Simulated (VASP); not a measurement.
Write the native input for VASP 6.6.1 that does the following.

| Property | Result |
| --- | --- |
| Task | single point |
| Functional | PBE |
| Potentials or basis | VASP PAW PBE potentials, release 64 (C, W_sv, Al) |
| Cutoff | 520 eV |
| k mesh | 15 × 15 × 1 |
| Occupations | methfessel-paxton, width 0.1 eV |
| Spin | no spin polarisation |
| Dipole correction | yes |
| Further INCAR settings | ALGO = Normal; EDIFF = 1e-06; NBANDS = 34; NELMDL = -8 |

The structure of Al3W2C3 (an interface model) lies in POSCAR:

```
Al3W2C3
1.0
    1.4602435473      2.5292160153      0.0000000000
   -2.9204870946      0.0000000000      0.0000000000
    0.0000000000      0.0000000000     24.2052398589
C W Al
3 2 3
Direct
    0.6666666667      0.3333333333      0.2478802125
    0.6666666667      0.3333333333      0.3546408598
    0.6666666667      0.3333333333      0.4651344615
    0.0000000000      0.0000000000      0.2933599048
    0.0000000000      0.0000000000      0.4146676877
    0.6666666667      0.3333333333      0.5457191149
    0.3333333333      0.6666666667      0.6409741054
    0.0000000000      1.0000000000      0.7383641897
```

The input as run:

INCAR

```
SYSTEM = Al3W2C3
PREC     = Accurate       ! precision mode
ENCUT    = 520            ! plane-wave cutoff, eV
EDIFF    = 1E-6           ! SCF threshold, eV
ISMEAR   = 1              ! smearing method
SIGMA    = 0.1            ! smearing width, eV
LREAL    = .FALSE.        ! projectors in reciprocal space
LASPH    = .TRUE.         ! aspherical terms in the spheres
NELM     = 120            ! most SCF steps
ALGO     = Normal         ! electronic algorithm
ISIF     = 2              ! what is computed and relaxed
LWAVE    = .FALSE.        ! write WAVECAR
LCHARG   = .FALSE.        ! write CHGCAR
LDIPOL   = .TRUE.       
IDIPOL   = 3            
DIPOL    = 0.5 0.5 0.463
GGA      = PE             ! functional
NBANDS   = 34             ! bands
GGA_COMPAT= .FALSE.      
NELMDL   = -8
```

KPOINTS

```
regular mesh
0
G
  15 15 1
  0 0 0
```

Potentials or basis: VASP PAW PBE potentials, release 64 (C, W_sv, Al).

Command:

```console
$ cat potpaw_PBE.64/C/POTCAR potpaw_PBE.64/W_sv/POTCAR potpaw_PBE.64/Al/POTCAR > POTCAR
$ mpirun -np 1 vasp_std > vasp.out
```

It gave:

```yaml
Largest_force: 0.093 eV/Å
Band_gap_on_the_k_mesh: zero (an odd number of electrons rules out a gap without spin polarisation)
```

Caveat: spin-orbit coupling is left out, which moves the levels of the heavy elements.

It took 9 min on 1 thread of Intel Xeon 8481C, on a shared host, peak memory 0.4 GiB.
